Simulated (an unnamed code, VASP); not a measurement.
# Two plane-wave programs on Ti3C2

```xyz
5
Lattice="4.6430 0.0000 0.0000 -2.3215 4.0210 0.0000 0.0000 0.0000 4.0841" Properties=species:S:1:pos:R:3 pbc="T T T"
Ti    3.2842    0.7845    2.0421
Ti    2.3215    2.4520    2.0421
Ti    1.3588    0.7845    2.0421
C     0.0000    2.6807    0.0000
C     0.0000    2.6807    2.0421
```

Alike in both runs: task single point; functional PBE; k mesh 6 × 6 × 4; occupations gaussian, width 0.1 eV; no spin polarisation.

|  | VASP | unnamed code |
| --- | --- | --- |
| version | VASP 6.6.1 | unnamed code |
| potentials or method | VASP PAW PBE potentials, release 64 (Ti_sv, C_h), cutoff 1300 eV | scalar-relativistic, plane waves, PAW |
| valence electrons in the cell | 44 | 44 |

|  | VASP | unnamed code | unnamed code less VASP |
| --- | --- | --- | --- |
| gap on the k mesh at the Fermi level (eV) | none | none | - |
| pressure (GPa) | 14.4 | 11.3 | -3.10 |
| traceless stress, the component that is largest in VASP (GPa) | -38.56 | -35.50 | +3.056 |
| rms of the force components (eV/Å) | 5.477 | 4.839 | -0.6387 |

Atom by atom the forces differ by 0.639 eV/Å (rms over components). A gap of «none» marks a metal or a gap that the smearing closes. The functional is the same, so the differences come from potentials, cutoffs and numerics.

The k mesh is coarse, so the values compare programs but aren't converged.

Run times:

- unnamed code: 3.9 s of wall time on 1 thread of an Intel Xeon Platinum 8259CL (Skylake/Cascade Lake), started by `dft run input.yaml --threads 1 --pin off --max-ram 2560MiB --backend cpu --events-out ev --progress --plain --runs-dir out`.

Each run was timed once on a shared host, so it is rough. A run may also have computed things that aren't shown. The unnamed code was a development build. These times show the scale of the cost.
